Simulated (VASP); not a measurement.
# MoSeS in VASP: single point with PBEsol+D4

Aim: the single point of MoSeS with PBEsol+D4.

Program: VASP 6.6.1. These are calculated values, not measurements. Logs are shortened: lines on timing, memory, paths and dates and some standing lists are left out, and cuts for length are marked.

### Step 1. The cell of the first run

The cell holds a slab with vacuum, 3 atoms: a = 3.185 Å, b = 3.185 Å, c = 24.600 Å, α = 90.00°, β = 90.00°, γ = 120.00°.

### Step 2. Single point, PBEsol+D4

INCAR

```
PREC = Accurate
ENCUT = 400
EDIFF = 1E-6
ISMEAR = 0
SIGMA = 0.04
LREAL = F
LASPH = T
NELM = 120
ALGO = Normal
ISIF = 2
LWAVE = F
LCHARG = F
LDIPOL = T
IDIPOL = 3
DIPOL = 0.5 0.5 0.374
GGA = PS
IVDW = 13
NBANDS = 20
GGA_COMPAT = F
NELMDL = -8
```

KPOINTS

```
Automatic mesh
0
Gamma
  12 12 1
```

POSCAR

```
MoSeS
1.0
    3.1854286132      0.0000000000      0.0000000000
   -1.5927143066      2.7586621010      0.0000000000
    0.0000000000      0.0000000000     24.6000000000
S Mo Se
1 1 1
Direct
    0.6666666667      0.3333333333      0.3097301610
    0.3333333333      0.6666666667      0.3718142747
    0.6666666667      0.3333333333      0.4409869808
```

Potentials or basis: VASP PAW PBE potentials, release 64 (S, Mo_sv, Se).

Launch:

```bash
$ cat potpaw_PBE.64/S/POTCAR potpaw_PBE.64/Mo_sv/POTCAR potpaw_PBE.64/Se/POTCAR > POTCAR
$ mpirun -np 1 vasp_std > vasp.out
```

OUTCAR:

```text
PREC = Accurate
   ENCUT = 400
   EDIFF = 1E-6
   ISMEAR = 0
   LREAL = F
   LASPH = T
   NELM = 120
   ISIF = 2
   GGA = PS
   IVDW = 13
   NELMDL = -8

 ion  position               nearest neighbor table
   1  0.667  0.333  0.310-   2 2.39   2 2.39   2 2.39
   2  0.333  0.667  0.372-   1 2.39   1 2.39   1 2.39   3 2.51   3 2.51   3 2.51
   3  0.667  0.333  0.441-   2 2.51   2 2.51   2 2.51

  LATTYP: Found a hexagonal cell.
 ALAT       =     3.1854286132
 C/A-ratio  =     7.7226656087

  Lattice vectors:

 A1 = (   3.1854286132,   0.0000000000,   0.0000000000)
 A2 = (  -1.5927143066,   2.7586621010,   0.0000000000)
 A3 = (   0.0000000000,   0.0000000000,  24.6000000000)

Analysis of symmetry for initial positions (statically):
=====================================================================
 Subroutine PRICEL returns:
 Original cell was already a primitive cell.

 Routine SETGRP: Setting up the symmetry group for a
 hexagonal supercell.

 Subroutine GETGRP returns: Found  6 space group operations
 (whereof  6 operations were pure point group operations)
 out of a pool of 24 trial point group operations.

The static configuration has the point symmetry C_3v.

Analysis of symmetry for dynamics (positions and initial velocities):
=====================================================================
 Subroutine PRICEL returns:
 Original cell was already a primitive cell.

 Routine SETGRP: Setting up the symmetry group for a
 hexagonal supercell.

 Subroutine GETGRP returns: Found  6 space group operations
 (whereof  6 operations were pure point group operations)
 out of a pool of 24 trial point group operations.

The dynamic configuration has the point symmetry C_3v.

 Subroutine INISYM returns: Found  6 space group operations
 (whereof  6 operations are pure point group operations),
 and found     1 'primitive' translations

----------------------------------------------------------------------------------------

                                     Primitive cell

  volume of cell :     216.1730

  direct lattice vectors                    reciprocal lattice vectors
     3.185428613  0.000000000  0.000000000     0.313929496  0.181247279  0.000000000
    -1.592714307  2.758662101  0.000000000     0.000000000  0.362494558  0.000000000
     0.000000000  0.000000000 24.600000000     0.000000000  0.000000000  0.040650407

  length of vectors
     3.185428613  3.185428613 24.600000000     0.362494558  0.362494558  0.040650407

  position of ions in fractional coordinates (direct lattice)
     0.666666667  0.333333333  0.309730161
     0.333333333  0.666666667  0.371814275
     0.666666667  0.333333333  0.440986981

  ion indices of the primitive-cell ions
   primitive index   ion index
                 1           1
                 2           2
                 3           3

----------------------------------------------------------------------------------------

 KPOINTS: Automatic mesh

Automatic generation of k-mesh.
 Grid dimensions read from file:
 generate k-points for:   12   12    1

 Generating k-lattice:

  Cartesian coordinates                     Fractional coordinates (reciprocal lattice)
     0.026160791  0.015103940  0.000000000     0.083333333  0.000000000  0.000000000
     0.000000000  0.030207880  0.000000000     0.000000000  0.083333333  0.000000000
     0.000000000  0.000000000  0.040650407     0.000000000  0.000000000  1.000000000

  Length of vectors
     0.030207880  0.030207880  0.040650407

  Shift w.r.t. Gamma in fractional coordinates (k-lattice)
     0.000000000  0.000000000  0.000000000

 Subroutine IBZKPT returns following result:
 ===========================================

 Found     19 irreducible k-points:

 Following reciprocal coordinates:
            Coordinates               Weight
  0.000000  0.000000  0.000000      1.000000
  0.083333  0.000000  0.000000      6.000000
  0.166667  0.000000  0.000000      6.000000
  0.250000  0.000000  0.000000      6.000000
  0.333333  0.000000  0.000000      6.000000
  0.416667 -0.000000  0.000000      6.000000
[... 11 lines left out ...]
  0.333333  0.250000  0.000000     12.000000
  0.333333  0.333333  0.000000      2.000000
   k-points           NKPTS =     19   k-points in BZ     NKDIM =     19   number of bands    NBANDS=     20
   number of dos      NEDOS =    301   number of ions     NIONS =      3
   total plane-waves  NPLWV =  92160
   dimension x,y,z NGX =    24 NGY =   24 NGZ =  160
   dimension x,y,z NGXF=    48 NGYF=   48 NGZF=  320
   ions per type =               1   1   1
   NGX,Y,Z   is equivalent  to a cutoff of  12.53, 12.53, 10.81 a.u.
   NGXF,Y,Z  is equivalent  to a cutoff of  25.05, 25.05, 21.63 a.u.
 SYSTEM =  unknown system
   PREC   = accura    normal or accurate (medium, high low for compatibility)
   ISTART =      0    job   : 0-new  1-cont  2-samecut
   ICHARG =      2    charge: 1-file 2-atom 10-const
   ISPIN  =      1    spin polarized calculation?
   LNONCOLLINEAR =      F non collinear calculations
   LSORBIT =      F    spin-orbit coupling
   LASPH  =      T    aspherical Exc in radial PAW
   ENCUT  =  400.0 eV  29.40 Ry    5.42 a.u.   5.19  5.19 40.12*2*pi/ulx,y,z
   NELM   =    120;   NELMIN=  2; NELMDL= -8     # of ELM steps
   EDIFF  = 0.1E-05   stopping-criterion for ELM
   LREAL  =      F    real-space projection
[... 7 lines left out ...]
   TEBEG  =    0.0;   TEEND  =   0.0 temperature during run
   PSTRESS=    0.0 pullay stress
   NELECT =      26.0000    total number of electrons
   NUPDOWN=      -1.0000    fix difference up-down
   EMIN   =  10.00;   EMAX   =-10.00  energy-range for DOS
   EFERMI =   0.00;   METHOD = LEGACY
   ISMEAR =     0;   SIGMA  =   0.04  broadening in eV -4-tet -1-fermi 0-gaus
   EFERMI_NEDOS =   21; number of points for ismear=-14 and -15
   IALGO  =     38    algorithm
   IMIX   =      4    mixing-type and parameters
     AMIX     =   0.40;   BMIX     =  1.00
     AMIX_MAG =   1.60;   BMIX_MAG =  1.00
  volume/ion in A,a.u.               =      72.06       486.27
  Fermi-wavevector in a.u.,A,eV,Ry     =   0.808101  1.527089  8.884967  0.653027
  Thomas-Fermi vector in A             =   1.916843
   LORBIT       =      0    0 simple, 1 ext, 2 COOP (PROOUT), +10 PAW based schemes
   GGA     = PS    functional components
   LHFCALC =     F    Hartree Fock is set to
   AEXX    =    0.0000 exact exchange contribution
   IVDW    =    13    specifies the selected vdW correction
   LEPSILON=     F    determine dielectric tensor
   LRPA    =     F    only Hartree local field effects (RPA)
 non-spin polarized calculation
 Gauss-broadening in eV      SIGMA  =   0.04
  energy-cutoff  :      400.00
  volume of cell :      216.17
 maximum number of plane-waves:      3954
 NGX is ok and might be reduce to    24
   NGX = 11   NGY = 11   NGZ = 81

 dipolmoment           0.000000      0.000000      0.000019 electrons x Angstroem

 number of electron      26.0000001 magnetization

 dipolmoment           0.000000      0.000000     -0.034415 electrons x Angstroem

 Free energy of the ion-electron system (eV)
  ---------------------------------------------------
  ext. energy  EPLUGINS =         0.00000000
  ---------------------------------------------------
  free energy    TOTEN  =       -22.47672462 eV

  energy without entropy =      -22.47672462  energy(sigma->0) =      -22.47672462

 E-fermi :  -2.3232     XC(G=0):  -3.2485

 val. band max:       -2.5027685288   @ k =   0.3333   0.3333   0.0000
 cond. band min:      -0.7673479673   @ k =   0.1667   0.1667   0.0000
 fundamental gap:      1.7354205615
 Fermi energy:        -2.3231599902

 k-point     1 :       0.0000    0.0000    0.0000
  band No.  band energies     occupation
      1     -63.1447      2.00000
      2     -37.3767      2.00000
      3     -37.1133      2.00000
      4     -37.1133      2.00000
      5     -16.9359      2.00000
      6     -15.5587      2.00000
[... 12 lines left out ...]
     19       3.1464      0.00000
     20       3.1572      0.00000

 k-point     2 :       0.0833    0.0000    0.0000
  band No.  band energies     occupation
      1     -63.1422      2.00000
      2     -37.3715      2.00000
      3     -37.1391      2.00000
      4     -37.1192      2.00000
      5     -16.8291      2.00000
      6     -15.5056      2.00000
[... 12 lines left out ...]
     19       3.2953      0.00000
     20       3.3269      0.00000

 k-point     3 :       0.1667    0.0000    0.0000
  band No.  band energies     occupation
      1     -63.1353      2.00000
      2     -37.3571      2.00000
      3     -37.2093      2.00000
      4     -37.1352      2.00000
      5     -16.5232      2.00000
      6     -15.3545      2.00000
[... 12 lines left out ...]
     19       3.7005      0.00000
     20       3.7430      0.00000

 k-point     4 :       0.2500    0.0000    0.0000
  band No.  band energies     occupation
      1     -63.1258      2.00000
      2     -37.3375      2.00000
      3     -37.3039      2.00000
      4     -37.1569      2.00000
      5     -16.0639      2.00000
      6     -15.1309      2.00000
[... 12 lines left out ...]
     19       4.3102      0.00000
     20       4.3865      0.00000

 k-point     5 :       0.3333    0.0000    0.0000
  band No.  band energies     occupation
      1     -63.1163      2.00000
      2     -37.3971      2.00000
      3     -37.3178      2.00000
      4     -37.1787      2.00000
      5     -15.5376      2.00000
      6     -14.8810      2.00000
[... 12 lines left out ...]
     19       4.9350      0.00000
     20       5.1760      0.00000

 k-point     6 :       0.4167   -0.0000    0.0000
  band No.  band energies     occupation
      1     -63.1093      2.00000
      2     -37.4644      2.00000
      3     -37.3033      2.00000
      4     -37.1946      2.00000
      5     -15.0914      2.00000
      6     -14.6717      2.00000
[... 12 lines left out ...]
     19       4.9867      0.00000
     20       5.2051      0.00000

 k-point     7 :       0.5000    0.0000    0.0000
  band No.  band energies     occupation
      1     -63.1068      2.00000
      2     -37.4887      2.00000
      3     -37.2980      2.00000
      4     -37.2003      2.00000
      5     -14.9129      2.00000
      6     -14.5841      2.00000
[... 12 lines left out ...]
     19       5.1954      0.00000
     20       5.4730      0.00000
[... 162 lines left out ...]
 k-point    15 :       0.3333    0.1667    0.0000
  band No.  band energies     occupation
      1     -63.1068      2.00000
      2     -37.4420      2.00000
      3     -37.2981      2.00000
      4     -37.2489      2.00000
      5     -14.9380      2.00000
      6     -14.5774      2.00000
[... 12 lines left out ...]
     19       5.6484      0.00000
     20       6.2055      0.00000

 k-point    16 :       0.4167    0.1667    0.0000
  band No.  band energies     occupation
      1     -63.1046      2.00000
      2     -37.4581      2.00000
      3     -37.2935      2.00000
      4     -37.2591      2.00000
      5     -14.7830      2.00000
      6     -14.4943      2.00000
[... 12 lines left out ...]
     19       6.1726      0.00000
     20       6.6732      0.00000

 k-point    17 :       0.2500    0.2500    0.0000
  band No.  band energies     occupation
      1     -63.1068      2.00000
      2     -37.4199      2.00000
      3     -37.2981      2.00000
      4     -37.2716      2.00000
      5     -14.9464      2.00000
      6     -14.5749      2.00000
[... 12 lines left out ...]
     19       5.6275      0.00000
     20       6.0063      0.00000

 k-point    18 :       0.3333    0.2500    0.0000
  band No.  band energies     occupation
      1     -63.1033      2.00000
      2     -37.4244      2.00000
      3     -37.3091      2.00000
      4     -37.2908      2.00000
      5     -14.7076      2.00000
      6     -14.4402      2.00000
[... 12 lines left out ...]
     19       5.4766      0.00000
     20       6.5841      0.00000

 k-point    19 :       0.3333    0.3333    0.0000
  band No.  band energies     occupation
      1     -63.1020      2.00000
      2     -37.3962      2.00000
      3     -37.3528      2.00000
      4     -37.2882      2.00000
      5     -14.6233      2.00000
      6     -14.3843      2.00000
[... 12 lines left out ...]
     19       4.6825      0.00000
     20       6.9599      0.00000

------------------------ aborting loop because EDIFF is reached ----------------------------------------

 vacuum level on the upper side and lower side of the slab       (xc-potential included)        -0.353         0.338

  DFT-D4 for vdW energy calculation

  Edisp (eV):   -0.54147

  FORCE on cell =-STRESS in cart. coord.  units (eV):
  Direction    XX          YY          ZZ          XY          YZ          ZX
  --------------------------------------------------------------------------------------
  -------------------------------------------------------------------------------------
  Total      -0.03373    -0.03373    -0.01012    -0.00000     0.00000     0.00000
  in kB      -0.24996    -0.24996    -0.07498    -0.00000     0.00000     0.00000
  external pressure =       -0.19 kB  Pullay stress =        0.00 kB

 VOLUME and BASIS-vectors are now :
 -----------------------------------------------------------------------------
  energy-cutoff  :      400.00
  volume of cell :      216.17
      direct lattice vectors                 reciprocal lattice vectors
     3.185428613  0.000000000  0.000000000     0.313929496  0.181247279  0.000000000
    -1.592714307  2.758662101  0.000000000     0.000000000  0.362494558  0.000000000
     0.000000000  0.000000000 24.600000000     0.000000000  0.000000000  0.040650407

 POSITION                                       TOTAL-FORCE (eV/Angst)
 -----------------------------------------------------------------------------------
      1.59271      0.91955      7.61936        -0.000000      0.000000     -0.015634
     -0.00000      1.83911      9.14663        -0.000000     -0.000000     -0.027373
      1.59271      0.91955     10.84828         0.000000      0.000000      0.043007
 -----------------------------------------------------------------------------------
    total drift:                                0.000000      0.000000      0.000111

  FREE ENERGIE OF THE ION-ELECTRON SYSTEM (eV)
  ---------------------------------------------------
  free  energy   TOTEN  =       -23.0181983962 eV

  energy  without entropy=      -23.0181983962  energy(sigma->0) =      -23.01819840

 vacuum level on the upper side and lower side of the slab         2.786         3.495
```

Wall time 97 s (1 thread of AMD EPYC 7R43 (Zen 3), shared host); peak memory 0.26 GiB.

Results:

```
Free energy                : -23.0182 eV
Largest force              : 0.043 eV/Å
Band gap on the k mesh     : 1.74 eV (least direct gap 1.76 eV)
Dispersion energy per atom : -0.180 eV
```

Forces on the atoms (eV/Å):
```
S    0.000  0.000 -0.016
Mo   0.000  0.000 -0.027
Se   0.000  0.000  0.043
```

Caveat: the PAW data sets were made with another functional, which shifts forces and pressure a little.
